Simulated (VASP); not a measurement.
# MgSe (F-43m) in VASP: notebook

Runs on MgSe. Level: PBE. Tasks: single point.

All numbers are computed with VASP 6.6.1; they aren't measurements. Logs are shortened: lines on timing, memory, paths and dates and some standing lists are left out, and cuts for length are marked.

## Step 1: The cell of the first run

The structure is cubic, space group F-43m (No. 216). The conventional cell has a = 5.988 Å, b = 5.988 Å, c = 5.988 Å, α = 90.00°, β = 90.00°, γ = 90.00°. Within 3.4 Å of Mg (site symmetry -43m) lie 4 Se at 2.59 Å. Se (site symmetry -43m) has 4 Mg at 2.59 Å within 3.4 Å.

## Step 2: Single point, PBE

INCAR reads:

```
SYSTEM = MgSe
PREC     = Accurate       ! precision mode
ENCUT    = 600            ! plane-wave cutoff, eV
EDIFF    = 1E-6           ! SCF threshold, eV
ISMEAR   = 0              ! smearing method
SIGMA    = 0.15           ! smearing width, eV
LREAL    = .False.        ! projectors in reciprocal space
LASPH    = .True.         ! aspherical terms in the spheres
NELM     = 120            ! most SCF steps
ALGO     = Normal         ! electronic algorithm
ISIF     = 2              ! what is computed and relaxed
LWAVE    = .False.        ! write WAVECAR
LCHARG   = .False.        ! write CHGCAR
GGA      = PE             ! functional
NBANDS   = 11             ! bands
GGA_COMPAT= .False.
```

KPOINTS reads:

```
Automatic mesh
0
Gamma
  4 4 4
  0 0 0
```

POSCAR reads:

```
MgSe
1.0
    0.0000000000      2.9941274553      2.9941274553
    2.9941274553      0.0000000000      2.9941274553
    2.9941274553      2.9941274553      0.0000000000
Mg Se
1 1
Direct
    0.0000000000      0.0000000000      0.0000000000
    0.2500000000      0.2500000000      0.2500000000
```

Potentials or basis: VASP PAW PBE potentials, release 64 (Mg, Se).

Started as:

```console
> cat potpaw_PBE.64/Mg/POTCAR potpaw_PBE.64/Se/POTCAR > POTCAR
> mpirun -np 1 vasp_std > vasp.out
```

OUTCAR:

```text
SYSTEM = MgSe
   PREC = Accurate
   ENCUT = 600
   EDIFF = 1E-6
   ISMEAR = 0
   LREAL = .False.
   LASPH = .True.
   NELM = 120
   ISIF = 2
   GGA = PE

 ion  position               nearest neighbor table
   1  0.000  0.000  0.000-   2 2.59   2 2.59   2 2.59   2 2.59
   2  0.250  0.250  0.250-   1 2.59   1 2.59   1 2.59   1 2.59

  LATTYP: Found a face centered cubic cell.
 ALAT       =     5.9882549106

  Lattice vectors:

 A1 = (   0.0000000000,   2.9941274553,   2.9941274553)
 A2 = (   2.9941274553,   0.0000000000,   2.9941274553)
 A3 = (   2.9941274553,   2.9941274553,   0.0000000000)

Analysis of symmetry for initial positions (statically):
=====================================================================
 Subroutine PRICEL returns:
 Original cell was already a primitive cell.

 Routine SETGRP: Setting up the symmetry group for a
 face centered cubic supercell.

 Subroutine GETGRP returns: Found 24 space group operations
 (whereof 24 operations were pure point group operations)
 out of a pool of 48 trial point group operations.

The static configuration has the point symmetry T_d .

Analysis of symmetry for dynamics (positions and initial velocities):
=====================================================================
 Subroutine PRICEL returns:
 Original cell was already a primitive cell.

 Routine SETGRP: Setting up the symmetry group for a
 face centered cubic supercell.

 Subroutine GETGRP returns: Found 24 space group operations
 (whereof 24 operations were pure point group operations)
 out of a pool of 48 trial point group operations.

The dynamic configuration has the point symmetry T_d .

 Subroutine INISYM returns: Found 24 space group operations
 (whereof 24 operations are pure point group operations),
 and found     1 'primitive' translations

----------------------------------------------------------------------------------------

                                     Primitive cell

  volume of cell :      53.6835

  direct lattice vectors                    reciprocal lattice vectors
     0.000000000  2.994127455  2.994127455    -0.166993559  0.166993559  0.166993559
     2.994127455  0.000000000  2.994127455     0.166993559 -0.166993559  0.166993559
     2.994127455  2.994127455  0.000000000     0.166993559  0.166993559 -0.166993559

  length of vectors
     4.234335655  4.234335655  4.234335655     0.289241329  0.289241329  0.289241329

[... 70 lines left out ...]
   ISYM   =      2    0-nonsym 1-usesym 2-fastsym
   POTIM  = 0.5000    time-step for ionic-motion
   TEBEG  =    0.0;   TEEND  =   0.0 temperature during run
   PSTRESS=    0.0 pullay stress
   NELECT =       8.0000    total number of electrons
   NUPDOWN=      -1.0000    fix difference up-down
   EMIN   =  10.00;   EMAX   =-10.00  energy-range for DOS
   EFERMI =   0.00;   METHOD = LEGACY
   ISMEAR =     0;   SIGMA  =   0.15  broadening in eV -4-tet -1-fermi 0-gaus
   EFERMI_NEDOS =   21; number of points for ismear=-14 and -15
   IALGO  =     38    algorithm
   IMIX   =      4    mixing-type and parameters
     AMIX     =   0.40;   BMIX     =  1.00
     AMIX_MAG =   1.60;   BMIX_MAG =  1.00
  volume/ion in A,a.u.               =      26.84       181.14
  Fermi-wavevector in a.u.,A,eV,Ry     =   0.867943  1.640174 10.249610  0.753325
  Thomas-Fermi vector in A             =   1.986550
   LORBIT       =      0    0 simple, 1 ext, 2 COOP (PROOUT), +10 PAW based schemes
   GGA     = PE    functional components
   LHFCALC =     F    Hartree Fock is set to
   AEXX    =    0.0000 exact exchange contribution
   IVDW    =     0    specifies the selected vdW correction
   LEPSILON=     F    determine dielectric tensor
   LRPA    =     F    only Hartree local field effects (RPA)
 non-spin polarized calculation
 Gauss-broadening in eV      SIGMA  =   0.15
  energy-cutoff  :      600.00
  volume of cell :       53.68
 maximum number of plane-waves:      1812
 NGX is ok and might be reduce to    36
   NGX = 17   NGY = 17   NGZ = 17

 number of electron       8.0000000 magnetization

 Free energy of the ion-electron system (eV)
  ---------------------------------------------------
  ext. energy  EPLUGINS =         0.00000000
  ---------------------------------------------------
  free energy    TOTEN  =        -7.49913476 eV

  energy without entropy =       -7.49913476  energy(sigma->0) =       -7.49913476

 E-fermi :   1.2709     XC(G=0):  -8.0972

 val. band max:        0.5639666067   @ k =   0.0000   0.0000   0.0000
 cond. band min:       3.1086598237   @ k =   0.0000   0.0000   0.0000
 fundamental gap:      2.5446932170
 Fermi energy:         1.2709047811

 k-point     1 :       0.0000    0.0000    0.0000
  band No.  band energies     occupation
      1     -10.9700      2.00000
      2       0.5640      2.00000
      3       0.5640      2.00000
      4       0.5640      2.00000
      5       3.1087      0.00000
      6       7.6148      0.00000
      7       7.6148      0.00000
      8       7.6148      0.00000
      9      10.7898      0.00000
     10      10.7898      0.00000
     11      12.0795      0.00000
[... 85 lines left out ...]
 k-point     8 :      -0.2500    0.5000    0.2500
  band No.  band energies     occupation
      1     -10.2605      2.00000
      2      -1.8736      2.00000
      3      -1.2579      2.00000
      4      -0.7931      2.00000
      5       5.7511      0.00000
      6       7.5545      0.00000
      7       8.0134      0.00000
      8       8.2339      0.00000
      9      11.9013      0.00000
     10      13.2634      0.00000
     11      13.9080      0.00000

------------------------ aborting loop because EDIFF is reached ----------------------------------------

  FORCE on cell =-STRESS in cart. coord.  units (eV):
  Direction    XX          YY          ZZ          XY          YZ          ZX
  --------------------------------------------------------------------------------------
  -------------------------------------------------------------------------------------
  Total        0.0697748      0.0697748      0.0697748     -0.0000000      0.0000000     -0.0000000
  in kB        2.0824207      2.0824207      2.0824207     -0.0000000      0.0000000     -0.0000000
  external PRESSURE =       2.0824207 kB  Pullay stress =       0.0000000 kB

 VOLUME and BASIS-vectors are now :
 -----------------------------------------------------------------------------
  energy-cutoff  :      600.00
  volume of cell :       53.68
      direct lattice vectors                 reciprocal lattice vectors
     0.000000000  2.994127455  2.994127455    -0.166993559  0.166993559  0.166993559
     2.994127455  0.000000000  2.994127455     0.166993559 -0.166993559  0.166993559
     2.994127455  2.994127455  0.000000000     0.166993559  0.166993559 -0.166993559

 POSITION                                       TOTAL-FORCE (eV/Angst)
 -----------------------------------------------------------------------------------
      0.00000      0.00000      0.00000         0.000000     -0.000000      0.000000
      1.49706      1.49706      1.49706        -0.000000      0.000000     -0.000000
 -----------------------------------------------------------------------------------
    total drift:                                0.000000      0.000000      0.000000

  FREE ENERGIE OF THE ION-ELECTRON SYSTEM (eV)
  ---------------------------------------------------
  free  energy   TOTEN  =        -7.4991347568 eV

  energy  without entropy=       -7.4991347568  energy(sigma->0) =       -7.49913476
```

stdout:

```text
POSCAR found type information on POSCAR MgSe
 POSCAR found :  2 types and       2 ions
 scaLAPACK will be used
 LDA part: xc-table for (Slater+PW92), standard interpolation
 POSCAR, INCAR and KPOINTS ok, starting setup
 FFT: planning ... GRIDC
 FFT: planning ... GRID_SOFT
 FFT: planning ... GRID
 WAVECAR not read
 entering main loop
```

It took 4.8 s on 1 thread of Intel Xeon 6975P-C (Granite Rapids), shared host; peak memory 0.2 GiB.

Results:

* Free energy: -7.4991 eV
* Pressure: 0.2 GPa
* Band gap on the k mesh: 2.54 eV, direct

Levels at points of the mesh, in eV from the valence-band top:
| k point | band 1 | band 2 | band 3 | band 4 | band 5 | band 6 | band 7 | band 8 | band 9 |
| --- | --- | --- | --- | --- | --- | --- | --- | --- | --- |
| (0.00, 0.00, 0.00) | -11.53 | 0.00 | 0.00 | 0.00 | 2.54 | 7.05 | 7.05 | 7.05 | 10.23 |
| (0.50, 0.00, 0.00) | -11.00 | -3.14 | -0.36 | -0.36 | 4.15 | 6.89 | 6.89 | 8.10 | 11.42 |
| (0.50, 0.50, 0.00) | -10.83 | -2.88 | -1.08 | -1.08 | 3.45 | 4.85 | 10.52 | 11.11 | 11.11 |

Caveat: the k points lie up to 0.45 Å⁻¹ apart. Expect the measured gap to be larger: semilocal functionals such as PBE lack the derivative discontinuity.

## Step 3: Single point, PBE

This run uses another cell than the first one, of 26.77 Å³/atom, 0.998 times its volume.

INCAR reads:

```
SYSTEM = MgSe
PREC     = Accurate       ! precision mode
ENCUT    = 600            ! plane-wave cutoff, eV
EDIFF    = 1E-6           ! SCF threshold, eV
ISMEAR   = 0              ! smearing method
SIGMA    = 0.15           ! smearing width, eV
LREAL    = .FALSE.        ! projectors in reciprocal space
LASPH    = .TRUE.         ! aspherical terms in the spheres
NELM     = 120            ! most SCF steps
ALGO     = Normal         ! electronic algorithm
ISIF     = 2              ! what is computed and relaxed
LWAVE    = .FALSE.        ! write WAVECAR
LCHARG   = .FALSE.        ! write CHGCAR
GGA      = PE             ! functional
NBANDS   = 11             ! bands
GGA_COMPAT= .FALSE.
```

KPOINTS reads:

```
regular mesh
0
G
  4 4 4
  0 0 0
```

POSCAR reads:

```
MgSe
1.0
    0.0000000000      2.9916350427      2.9916350427
    2.9916350427      0.0000000000      2.9916350427
    2.9916350427      2.9916350427      0.0000000000
Mg Se
1 1
Direct
    0.0000000000      0.0000000000      0.0000000000
    0.7500000000      0.7500000000      0.7500000000
```

Potentials or basis: VASP PAW PBE potentials, release 64 (Mg, Se).

Started as:

```console
> cat potpaw_PBE.64/Mg/POTCAR potpaw_PBE.64/Se/POTCAR > POTCAR
> mpirun -np 1 vasp_std > vasp.out
```

Wall time 4.8 s (1 thread of Intel Xeon 6975P-C (Granite Rapids), shared host); peak memory 0.2 GiB.

The run converged. Its results:

```
Free energy            : -7.4989 eV
Pressure               : 0.3 GPa
Band gap on the k mesh : 2.56 eV, direct
```

Levels at points of the mesh, in eV from the valence-band top:
```csv
k point,band 2,band 3,band 4,band 5,band 6,band 7
"(0.00, 0.00, 0.00)",0.00,0.00,0.00,2.56,7.06,7.06
"(0.50, 0.00, 0.00)",-3.14,-0.36,-0.36,4.15,6.90,6.90
"(0.50, 0.50, 0.00)",-2.89,-1.08,-1.08,3.45,4.86,10.54
```

Caveat: the k points lie up to 0.45 Å⁻¹ apart.

## Step 4: Single point, PBE

INCAR reads:

```
SYSTEM = MgSe
PREC     = Accurate       ! precision mode
ENCUT    = 600            ! plane-wave cutoff, eV
EDIFF    = 1E-6           ! SCF threshold, eV
ISMEAR   = 0              ! smearing method
SIGMA    = 0.15           ! smearing width, eV
LREAL    = .False.        ! projectors in reciprocal space
LASPH    = .True.         ! aspherical terms in the spheres
NELM     = 120            ! most SCF steps
ALGO     = Normal         ! electronic algorithm
ISIF     = 2              ! what is computed and relaxed
LWAVE    = .False.        ! write WAVECAR
LCHARG   = .False.        ! write CHGCAR
GGA      = PE             ! functional
NBANDS   = 11             ! bands
GGA_COMPAT= .False.
```

KPOINTS reads:

```
Automatic mesh
0
Gamma
  4 4 4
  0 0 0
```

POSCAR reads:

```
MgSe
1.0
    0.0000000000      2.9941274533      2.9941274533
    2.9941274533      0.0000000000      2.9941274533
    2.9941274533      2.9941274533      0.0000000000
Mg Se
1 1
Direct
    0.0000000000      0.0000000000      0.0000000000
    0.2500000000      0.2500000000      0.2500000000
```

Started as:

```console
> cat potpaw_PBE.64/Mg/POTCAR potpaw_PBE.64/Se/POTCAR > POTCAR
> mpirun -np 1 vasp_std > vasp.out
```

Run time: 8.7 s. Hardware: 1 thread of Intel Xeon Platinum 8559C (Emerald Rapids), shared host; peak memory 0.2 GiB.

It converged, with:

```yaml
Free_energy: -7.4991 eV
Pressure: 0.2 GPa
Band_gap_on_the_k_mesh: 2.54 eV, direct
```

Levels at points of the mesh, in eV from the valence-band top:
```
           k point  band 1  band 2  band 3  band 4  band 5  band 6  band 7  band 8  band 9
(0.00, 0.00, 0.00)  -11.53    0.00    0.00    0.00    2.54    7.05    7.05    7.05   10.23
(0.50, 0.00, 0.00)  -11.00   -3.14   -0.36   -0.36    4.15    6.89    6.89    8.10   11.42
(0.50, 0.50, 0.00)  -10.83   -2.88   -1.08   -1.08    3.45    4.85   10.52   11.11   11.11
```

Caveat: the k points lie up to 0.45 Å⁻¹ apart.

## Step 5: Single point, PBE

This run uses another cell than the first one, of 26.77 Å³/atom, 0.998 times its volume.

INCAR reads:

```
SYSTEM = MgSe
PREC     = Accurate       ! precision mode
ENCUT    = 600            ! plane-wave cutoff, eV
EDIFF    = 1E-6           ! SCF threshold, eV
ISMEAR   = 0              ! smearing method
SIGMA    = 0.15           ! smearing width, eV
LREAL    = .FALSE.        ! projectors in reciprocal space
LASPH    = .TRUE.         ! aspherical terms in the spheres
NELM     = 120            ! most SCF steps
ALGO     = Normal         ! electronic algorithm
ISIF     = 2              ! what is computed and relaxed
LWAVE    = .FALSE.        ! write WAVECAR
LCHARG   = .FALSE.        ! write CHGCAR
GGA      = PE             ! functional
NBANDS   = 11             ! bands
GGA_COMPAT= .FALSE.
```

KPOINTS reads:

```
regular mesh
0
G
  4 4 4
  0 0 0
```

POSCAR reads:

```
MgSe
1.0
    0.0000000000      2.9916350407      2.9916350407
    2.9916350407      0.0000000000      2.9916350407
    2.9916350407      2.9916350407      0.0000000000
Mg Se
1 1
Direct
    0.0000000000      0.0000000000      0.0000000000
    0.7500000000      0.7500000000      0.7500000000
```

Started as:

```console
> cat potpaw_PBE.64/Mg/POTCAR potpaw_PBE.64/Se/POTCAR > POTCAR
> mpirun -np 1 vasp_std > vasp.out
```

It took 7.1 s on 1 thread of Intel Xeon Platinum 8559C (Emerald Rapids), shared host; peak memory 0.2 GiB.

It converged, with:

| Property | Result |
| --- | --- |
| Free energy | -7.4989 eV |
| Pressure | 0.3 GPa |
| Band gap on the k mesh | 2.56 eV, direct |

Levels at points of the mesh, in eV from the valence-band top:
```
           k point  band 1  band 2  band 3  band 4  band 5  band 6  band 7  band 8  band 9
(0.00, 0.00, 0.00)  -11.54    0.00    0.00    0.00    2.56    7.06    7.06    7.06   10.23
(0.50, 0.00, 0.00)  -11.01   -3.14   -0.36   -0.36    4.15    6.90    6.90    8.11   11.44
(0.50, 0.50, 0.00)  -10.83   -2.89   -1.08   -1.08    3.45    4.86   10.54   11.13   11.13
```

Caveat: the k points lie up to 0.45 Å⁻¹ apart.

(Continued in part 2 of 2.)
